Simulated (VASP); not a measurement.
# Te2Mo (2H sheet) in VASP: notebook

The runs below take Te2Mo (2H sheet) through single point, with PBE.

Everything below comes from runs of VASP 6.6.1. Logs are shortened: lines on timing, memory, paths and dates and some standing lists are left out, and cuts for length are marked.

## 1. The cell of the first run

The cell holds a slab with vacuum, 3 atoms: a = 3.585 Å, b = 3.585 Å, c = 18.000 Å, α = 90.00°, β = 90.00°, γ = 120.00°.

## 2. Single point, PBE

File INCAR:

```
SYSTEM = Te2Mo
PREC = Accurate ; ENCUT = 400
EDIFF = 1E-6 ; ISMEAR = 0
SIGMA = 0.1 ; LREAL = .False.
LASPH = .True. ; NELM = 120
ALGO = Normal ; ISIF = 2
LWAVE = .False. ; LCHARG = .False.
LDIPOL = .True. ; IDIPOL = 3
DIPOL = 0.5 0.5 0.500 ; GGA = PE
NBANDS = 20 ; GGA_COMPAT = .False.
NELMDL = -8
```

File KPOINTS:

```
regular mesh
0
Gamma
  6 6 1
  0 0 0
```

File POSCAR:

```
Te2Mo
1.0
    3.5845920000      0.0000000000      0.0000000000
   -1.7922960000      3.1043480000      0.0000000000
    0.0000000000      0.0000000000     18.0000000000
Mo Te
1 2
Direct
    0.3333333300      0.6666666700      0.5000000000
    0.6666666700      0.3333333300      0.5976796100
    0.6666666700      0.3333333300      0.4023203900
```

Potentials or basis: VASP PAW PBE potentials, release 64 (Mo_sv, Te).

Started as:

```console
> cat potpaw_PBE.64/Mo_sv/POTCAR potpaw_PBE.64/Te/POTCAR > POTCAR
> mpirun -np 1 vasp_std > vasp.out
```

OUTCAR:

```text
SYSTEM = Te2Mo
   PREC = Accurate
   ENCUT = 400
   EDIFF = 1E-6
   ISMEAR = 0
   LREAL = .False.
   LASPH = .True.
   NELM = 120
   ISIF = 2
   GGA = PE
   NELMDL = -8

 ion  position               nearest neighbor table
   1  0.333  0.667  0.500-   2 2.72   3 2.72   2 2.72   3 2.72   2 2.72   3 2.72
   2  0.667  0.333  0.598-   1 2.72   1 2.72   1 2.72   3 3.52
   3  0.667  0.333  0.402-   1 2.72   1 2.72   1 2.72   2 3.52

  LATTYP: Found a hexagonal cell.
 ALAT       =     3.5845920000
 C/A-ratio  =     5.0214919857

  Lattice vectors:

 A1 = (   3.5845920000,   0.0000000000,   0.0000000000)
 A2 = (  -1.7922960000,   3.1043480000,   0.0000000000)
 A3 = (   0.0000000000,   0.0000000000,  18.0000000000)

Analysis of symmetry for initial positions (statically):
=====================================================================
 Subroutine PRICEL returns:
 Original cell was already a primitive cell.

 Routine SETGRP: Setting up the symmetry group for a
 hexagonal supercell.

 Subroutine GETGRP returns: Found 12 space group operations
 (whereof 12 operations were pure point group operations)
 out of a pool of 24 trial point group operations.

The static configuration has the point symmetry D_3h.

Analysis of symmetry for dynamics (positions and initial velocities):
=====================================================================
 Subroutine PRICEL returns:
 Original cell was already a primitive cell.

 Routine SETGRP: Setting up the symmetry group for a
 hexagonal supercell.

 Subroutine GETGRP returns: Found 12 space group operations
 (whereof 12 operations were pure point group operations)
 out of a pool of 24 trial point group operations.

The dynamic configuration has the point symmetry D_3h.

 Subroutine INISYM returns: Found 12 space group operations
 (whereof 12 operations are pure point group operations),
 and found     1 'primitive' translations

----------------------------------------------------------------------------------------

                                     Primitive cell

  volume of cell :     200.3008

  direct lattice vectors                    reciprocal lattice vectors
     3.584592000  0.000000000  0.000000000     0.278971777  0.161064417  0.000000000
    -1.792296000  3.104348000  0.000000000     0.000000000  0.322128833  0.000000000
     0.000000000  0.000000000 18.000000000     0.000000000  0.000000000  0.055555556

  length of vectors
     3.584592000  3.584592230 18.000000000     0.322128854  0.322128833  0.055555556

[... 71 lines left out ...]
   ISYM   =      2    0-nonsym 1-usesym 2-fastsym
   POTIM  = 0.5000    time-step for ionic-motion
   TEBEG  =    0.0;   TEEND  =   0.0 temperature during run
   PSTRESS=    0.0 pullay stress
   NELECT =      26.0000    total number of electrons
   NUPDOWN=      -1.0000    fix difference up-down
   EMIN   =  10.00;   EMAX   =-10.00  energy-range for DOS
   EFERMI =   0.00;   METHOD = LEGACY
   ISMEAR =     0;   SIGMA  =   0.10  broadening in eV -4-tet -1-fermi 0-gaus
   EFERMI_NEDOS =   21; number of points for ismear=-14 and -15
   IALGO  =     38    algorithm
   IMIX   =      4    mixing-type and parameters
     AMIX     =   0.40;   BMIX     =  1.00
     AMIX_MAG =   1.60;   BMIX_MAG =  1.00
  volume/ion in A,a.u.               =      66.77       450.57
  Fermi-wavevector in a.u.,A,eV,Ry     =   0.828906  1.566404  9.348352  0.687084
  Thomas-Fermi vector in A             =   1.941362
   LORBIT       =      0    0 simple, 1 ext, 2 COOP (PROOUT), +10 PAW based schemes
   GGA     = PE    functional components
   LHFCALC =     F    Hartree Fock is set to
   AEXX    =    0.0000 exact exchange contribution
   IVDW    =     0    specifies the selected vdW correction
   LEPSILON=     F    determine dielectric tensor
   LRPA    =     F    only Hartree local field effects (RPA)
 non-spin polarized calculation
 Gauss-broadening in eV      SIGMA  =   0.10
  energy-cutoff  :      400.00
  volume of cell :      200.30
 maximum number of plane-waves:      3656
 NGX is ok and might be reduce to    24
   NGX = 11   NGY = 11   NGZ = 59

 dipolmoment           0.000000      0.000000      0.000000 electrons x Angstroem

 number of electron      25.9999997 magnetization

 dipolmoment           0.000000      0.000000     -0.000000 electrons x Angstroem

 Free energy of the ion-electron system (eV)
  ---------------------------------------------------
  ext. energy  EPLUGINS =         0.00000000
  ---------------------------------------------------
  free energy    TOTEN  =       -17.99373669 eV

  energy without entropy =      -17.99373669  energy(sigma->0) =      -17.99373669

 E-fermi :   0.3710     XC(G=0):  -4.5656

 val. band max:       -0.1677945287   @ k =   0.3333   0.3333   0.0000
 cond. band min:       0.7993644522   @ k =   0.3333   0.3333   0.0000
 fundamental gap:      0.9671589809
 Fermi energy:         0.3710124174

 k-point     1 :       0.0000    0.0000    0.0000
  band No.  band energies     occupation
      1     -60.7986      2.00000
      2     -34.9370      2.00000
      3     -34.8685      2.00000
      4     -34.8685      2.00000
      5     -12.6586      2.00000
      6     -11.5933      2.00000
[... 150 lines left out ...]
     19       5.1662      0.00000
     20       7.3056      0.00000

------------------------ aborting loop because EDIFF is reached ----------------------------------------

 vacuum level on the upper side and lower side of the slab       (xc-potential included)        -0.154        -0.154

  FORCE on cell =-STRESS in cart. coord.  units (eV):
  Direction    XX          YY          ZZ          XY          YZ          ZX
  --------------------------------------------------------------------------------------
  -------------------------------------------------------------------------------------
  Total        0.0305062      0.0305062      1.8870080     -0.0000000      0.0000000      0.0000000
  in kB        0.2440150      0.2440150     15.0939074     -0.0000000      0.0000000      0.0000000
  external PRESSURE =       5.1939791 kB  Pullay stress =       0.0000000 kB

 VOLUME and BASIS-vectors are now :
 -----------------------------------------------------------------------------
  energy-cutoff  :      400.00
  volume of cell :      200.30
      direct lattice vectors                 reciprocal lattice vectors
     3.584592000  0.000000000  0.000000000     0.278971777  0.161064417  0.000000000
    -1.792296000  3.104348000  0.000000000     0.000000000  0.322128833  0.000000000
     0.000000000  0.000000000 18.000000000     0.000000000  0.000000000  0.055555556

 POSITION                                       TOTAL-FORCE (eV/Angst)
 -----------------------------------------------------------------------------------
     -0.00000      2.06957      9.00000        -0.000000      0.000000     -0.000000
      1.79230      1.03478     10.75823         0.000000      0.000000      0.567534
      1.79230      1.03478      7.24177         0.000000     -0.000000     -0.567534
 -----------------------------------------------------------------------------------
    total drift:                                0.000027     -0.000010     -0.000000

  FREE ENERGIE OF THE ION-ELECTRON SYSTEM (eV)
  ---------------------------------------------------
  free  energy   TOTEN  =       -17.9937366877 eV

  energy  without entropy=      -17.9937366877  energy(sigma->0) =      -17.99373669

 vacuum level on the upper side and lower side of the slab         4.734         4.734
```

Wall time 24 s (1 thread of AMD EPYC 9R45 (Zen 5), shared host); peak memory 0.2 GiB.

What came out:

* Free energy: -17.9937 eV
* Largest force: 0.568 eV/Å
* Band gap on the k mesh: 0.97 eV, direct

Forces on the atoms (eV/Å):
```
Mo   0.000  0.000  0.000
Te   0.000  0.000  0.568
Te   0.000  0.000 -0.568
```

Caveat: spin-orbit coupling is left out, which moves the levels of the heavy elements.

## 3. Single point, PBE

File INCAR:

```
PREC = Accurate
ENCUT = 400
EDIFF = 1E-6
ISMEAR = 0
SIGMA = 0.02
LREAL = False
LASPH = True
NELM = 120
ALGO = Normal
ISIF = 2
LWAVE = False
LCHARG = False
LDIPOL = True
IDIPOL = 3
DIPOL = 0.5 0.5 0.500
GGA = PE
NBANDS = 20
GGA_COMPAT = False
NELMDL = -8
```

File KPOINTS:

```
regular mesh
0
Gamma
  12 12 1
```

POSCAR is that of step 2.

Potentials or basis: VASP PAW PBE potentials, release 64 (Mo_sv, Te).

Started as:

```console
> cat potpaw_PBE.64/Mo_sv/POTCAR potpaw_PBE.64/Te/POTCAR > POTCAR
> mpirun -np 1 vasp_std > vasp.out
```

OUTCAR:

```text
PREC = Accurate
   ENCUT = 400
   EDIFF = 1E-6
   ISMEAR = 0
   LREAL = False
   LASPH = True
   NELM = 120
   ISIF = 2
   GGA = PE
   NELMDL = -8

 ion  position               nearest neighbor table
   1  0.333  0.667  0.500-   2 2.72   3 2.72   2 2.72   3 2.72   2 2.72   3 2.72
   2  0.667  0.333  0.598-   1 2.72   1 2.72   1 2.72   3 3.52
   3  0.667  0.333  0.402-   1 2.72   1 2.72   1 2.72   2 3.52

  LATTYP: Found a hexagonal cell.
 ALAT       =     3.5845920000
 C/A-ratio  =     5.0214919857

  Lattice vectors:

 A1 = (   3.5845920000,   0.0000000000,   0.0000000000)
 A2 = (  -1.7922960000,   3.1043480000,   0.0000000000)
 A3 = (   0.0000000000,   0.0000000000,  18.0000000000)

Analysis of symmetry for initial positions (statically):
=====================================================================
 Subroutine PRICEL returns:
 Original cell was already a primitive cell.

 Routine SETGRP: Setting up the symmetry group for a
 hexagonal supercell.

 Subroutine GETGRP returns: Found 12 space group operations
 (whereof 12 operations were pure point group operations)
 out of a pool of 24 trial point group operations.

The static configuration has the point symmetry D_3h.

Analysis of symmetry for dynamics (positions and initial velocities):
=====================================================================
 Subroutine PRICEL returns:
 Original cell was already a primitive cell.

 Routine SETGRP: Setting up the symmetry group for a
 hexagonal supercell.

 Subroutine GETGRP returns: Found 12 space group operations
 (whereof 12 operations were pure point group operations)
 out of a pool of 24 trial point group operations.

The dynamic configuration has the point symmetry D_3h.

 Subroutine INISYM returns: Found 12 space group operations
 (whereof 12 operations are pure point group operations),
 and found     1 'primitive' translations

----------------------------------------------------------------------------------------
[... 114 lines left out ...]
   GGA     = PE    functional components
   LHFCALC =     F    Hartree Fock is set to
   AEXX    =    0.0000 exact exchange contribution
   IVDW    =     0    specifies the selected vdW correction
   LEPSILON=     F    determine dielectric tensor
   LRPA    =     F    only Hartree local field effects (RPA)
 non-spin polarized calculation
 Gauss-broadening in eV      SIGMA  =   0.02
  energy-cutoff  :      400.00
  volume of cell :      200.30
 maximum number of plane-waves:      3670
 NGX is ok and might be reduce to    24
   NGX = 11   NGY = 11   NGZ = 59

 dipolmoment           0.000000      0.000000      0.000000 electrons x Angstroem

 number of electron      25.9999997 magnetization

 dipolmoment           0.000000      0.000000     -0.000000 electrons x Angstroem

 Free energy of the ion-electron system (eV)
  ---------------------------------------------------
  ext. energy  EPLUGINS =         0.00000000
  ---------------------------------------------------
  free energy    TOTEN  =       -17.99611605 eV

  energy without entropy =      -17.99611605  energy(sigma->0) =      -17.99611605

 E-fermi :   0.0355     XC(G=0):  -4.5659

 val. band max:       -0.1675469149   @ k =   0.3333   0.3333   0.0000
 cond. band min:       0.8016751410   @ k =   0.3333   0.3333   0.0000
 fundamental gap:      0.9692220559
 Fermi energy:         0.0355143162

 k-point     1 :       0.0000    0.0000    0.0000
  band No.  band energies     occupation
      1     -60.7972      2.00000
      2     -34.9331      2.00000
      3     -34.8683      2.00000
      4     -34.8683      2.00000
      5     -12.6579      2.00000
      6     -11.5929      2.00000
[... 426 lines left out ...]
     19       5.1664      0.00000
     20       7.3055      0.00000

------------------------ aborting loop because EDIFF is reached ----------------------------------------

 vacuum level on the upper side and lower side of the slab       (xc-potential included)        -0.154        -0.154

  FORCE on cell =-STRESS in cart. coord.  units (eV):
  Direction    XX          YY          ZZ          XY          YZ          ZX
  --------------------------------------------------------------------------------------
  -------------------------------------------------------------------------------------
  Total        0.0363405      0.0363406      1.8598495     -0.0000000      0.0000000     -0.0000000
  in kB        0.2906828      0.2906829     14.8766704     -0.0000000      0.0000000     -0.0000000
  external PRESSURE =       5.1526787 kB  Pullay stress =       0.0000000 kB

 VOLUME and BASIS-vectors are now :
 -----------------------------------------------------------------------------
  energy-cutoff  :      400.00
  volume of cell :      200.30
      direct lattice vectors                 reciprocal lattice vectors
     3.584592000  0.000000000  0.000000000     0.278971777  0.161064417  0.000000000
    -1.792296000  3.104348000  0.000000000     0.000000000  0.322128833  0.000000000
     0.000000000  0.000000000 18.000000000     0.000000000  0.000000000  0.055555556

 POSITION                                       TOTAL-FORCE (eV/Angst)
 -----------------------------------------------------------------------------------
     -0.00000      2.06957      9.00000        -0.000000      0.000000      0.000000
      1.79230      1.03478     10.75823         0.000000     -0.000000      0.560013
      1.79230      1.03478      7.24177         0.000000     -0.000000     -0.560013
 -----------------------------------------------------------------------------------
    total drift:                                0.000027     -0.000010     -0.000000

  FREE ENERGIE OF THE ION-ELECTRON SYSTEM (eV)
  ---------------------------------------------------
  free  energy   TOTEN  =       -17.9961160508 eV

  energy  without entropy=      -17.9961160508  energy(sigma->0) =      -17.99611605

 vacuum level on the upper side and lower side of the slab         4.731         4.731
```

OSZICAR:

```text
N       E                     dE             d eps       ncg     rms          rms(c)
DAV:   1     0.102890008011E+03    0.10289E+03   -0.11806E+04  1056   0.829E+02
DAV:   2    -0.118293284386E+02   -0.11472E+03   -0.11232E+03  1016   0.185E+02
DAV:   3    -0.184896116214E+02   -0.66603E+01   -0.65991E+01  1012   0.378E+01
[... 16 lines left out ...]
DAV:  20    -0.179960531916E+02   -0.37985E-04   -0.35200E-06   848   0.608E-03    0.410E-03
DAV:  21    -0.179960951219E+02   -0.41930E-04   -0.21657E-06   724   0.396E-03    0.200E-03
DAV:  22    -0.179961084032E+02   -0.13281E-04   -0.48841E-07   668   0.193E-03    0.505E-04
DAV:  23    -0.179961155649E+02   -0.71617E-05   -0.36342E-07   688   0.134E-03    0.529E-04
DAV:  24    -0.179961160508E+02   -0.48590E-06   -0.14307E-08   584   0.450E-04
   1 F= -.17996116E+02 E0= -.17996116E+02  d E =-.266701E-48
```

stdout:

```text
POSCAR found type information on POSCAR MoTe
 POSCAR found :  2 types and       3 ions
 scaLAPACK will be used
 LDA part: xc-table for (Slater+PW92), standard interpolation
 POSCAR, INCAR and KPOINTS ok, starting setup
 FFT: planning ... GRIDC
 FFT: planning ... GRID_SOFT
 FFT: planning ... GRID
 WAVECAR not read
 entering main loop
```

Wall time 53 s (1 thread of AMD EPYC 9R45 (Zen 5), shared host); peak memory 0.22 GiB.

Results:

```yaml
Free_energy: -17.9961 eV
Largest_force: 0.560 eV/Å
Band_gap_on_the_k_mesh: 0.97 eV, direct
```

Forces on the atoms (eV/Å):
```
Mo   0.000  0.000  0.000
Te   0.000  0.000  0.560
Te   0.000  0.000 -0.560
```

Levels at points of the mesh, in eV from the valence-band top:
```tsv
k point	band 9	band 10	band 11	band 12	band 13	band 14	band 15	band 16	band 17	band 18
(0.00, 0.00, 0.00)	-1.80	-1.43	-0.97	-0.97	-0.24	3.05	3.05	3.38	3.38	4.29
(0.50, 0.00, 0.00)	-3.29	-2.34	-1.41	-0.66	-0.42	1.35	1.71	3.40	3.80	4.04
```

Caveat: spin-orbit coupling is left out, which moves the levels of the heavy elements.

(Part 1 of 2 ends here.)
